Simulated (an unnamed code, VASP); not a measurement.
## CoO: VASP beside the unnamed code

```
Co O
1.0
     0.00000    2.34364    2.34364
     2.34364    0.00000    2.34364
     2.34364    2.34364    0.00000
Co O
1 1
Direct
  0.00000 0.00000 0.00000
  0.25000 0.25000 0.25000
```

Alike in both runs: task single point; functional PBE; k mesh 10 × 10 × 10; occupations fermi-dirac, width 0.05 eV; collinear spin.

|  | VASP | unnamed code |
| --- | --- | --- |
| version | VASP 6.6.1 | unnamed code |
| potentials or method | VASP PAW PBE potentials, release 64 (Co_sv, O) | unnamed-code PAW |
| plane-wave cutoff (eV) | 700 | 420 |
| valence electrons in the cell | 23 | 23 |

|  | VASP | unnamed code | unnamed code less VASP |
| --- | --- | --- | --- |
| gap on the k mesh at the Fermi level (eV) | none | none | - |
| pressure (GPa) | -12.9 | -12.3 | +0.60 |
| net moment per atom (μB) | 1.49 | 1.49 | +0.001 |
| size of the moment on the site where the two differ most (μB) | 2.49 | 2.42 | -0.071 |

Site moments also hang on the region over which each program counts them. A gap of «none» marks a metal or a gap that the smearing closes. The functional is the same, so the differences come from potentials, cutoffs and numerics.

How long it took:

|  | VASP | unnamed code |
| --- | --- | --- |
| wall time | not given | 1.3 s |
| run on | 1 core | 2 threads |
| processor | Intel Xeon 6975P-C (Granite Rapids) | AMD EPYC 9R45 (Zen 5) |
| launch command | `mpirun -np 1 vasp_std > vasp.out` | `dft run input.yaml --threads 2 --pin off --max-ram 5632MiB --backend cpu --events-out ev --progress --plain --runs-dir out` |

Each run was timed once on a host shared with other jobs, which can slow it. A run may also have computed things that aren't shown. The unnamed code was a development build. These times show the scale of the cost.
